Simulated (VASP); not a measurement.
The system is Ga3MoRu.

```xyz
5
Lattice="4.1655 0.0000 0.0000 0.0000 4.1655 0.0000 0.0000 0.0000 4.1655" Properties=species:S:1:pos:R:3 pbc="T T T"
Ga    2.0828    2.0828    0.0000
Ga    0.0000    2.0828    2.0828
Ga    2.0828    0.0000    2.0828
Mo    2.0828    2.0828    2.0828
Ru    0.0000    0.0000    0.0000
```

The cell was generated, and may not be a known phase.

```yaml
Program: VASP 6.6.1
Task: relaxation of cell and atoms
Functional: PBE
Potentials_or_basis: VASP PAW PBE potentials, release 64 (Ga_d, Mo_sv, Ru_pv)
Cutoff: 500 eV
k_mesh: 4 × 4 × 4
Occupations: gaussian, width 0.1 eV
Spin: no spin polarisation
```

At the start: pressure 69.5 GPa; volume 14.46 Å³/atom.

Q: Where does the relaxation end?

A: Over 5 steps the energy falls by 1063.5 meV/atom and the volume is 21.37 Å³/atom (+47.8 %); space group Pm-3m (No. 221, to 0.1 Å) before and after.

The path:
```tsv
step	energy change (eV)	largest force (eV/Å)	pressure (GPa)	volume (Å³)
1	0.0000	0.0000	69.54	72.28
2	-2.5137	0.0000	-11.49	159.80
3	-5.3109	0.0000	-1.17	108.68
4	-5.3163	0.0000	-0.49	107.66
5	-5.3174	0.0000	0.06	106.85
```

Final structure:
```cif
data_structure
_symmetry_space_group_name_H-M 'P 1'
_symmetry_Int_Tables_number 1
_cell_length_a 4.7453
_cell_length_b 4.7453
_cell_length_c 4.7453
_cell_angle_alpha 90.000
_cell_angle_beta 90.000
_cell_angle_gamma 90.000
_cell_volume 106.85
loop_
_atom_site_label
_atom_site_type_symbol
_atom_site_fract_x
_atom_site_fract_y
_atom_site_fract_z
_atom_site_occupancy
Ga1 Ga 0.50000 0.50000 0.00000 1
Ga2 Ga 0.00000 0.50000 0.50000 1
Ga3 Ga 0.50000 0.00000 0.50000 1
Mo1 Mo 0.50000 0.50000 0.50000 1
Ru1 Ru 0.00000 0.00000 0.00000 1
```

Caveat: the k points lie up to 0.33 Å⁻¹ apart in the final cell, too coarse for converged energies and pressures of a metal; the volume moved by over 15 % at a fixed basis, so the end points are rough.

Cost: the PBE cell relaxation behind this (5 atoms in its input) took 3.4 min on one MPI rank of Intel Xeon 8481C. Launch command: `mpirun -np 1 vasp_std > vasp.out`. The host was shared, so the time is rough.
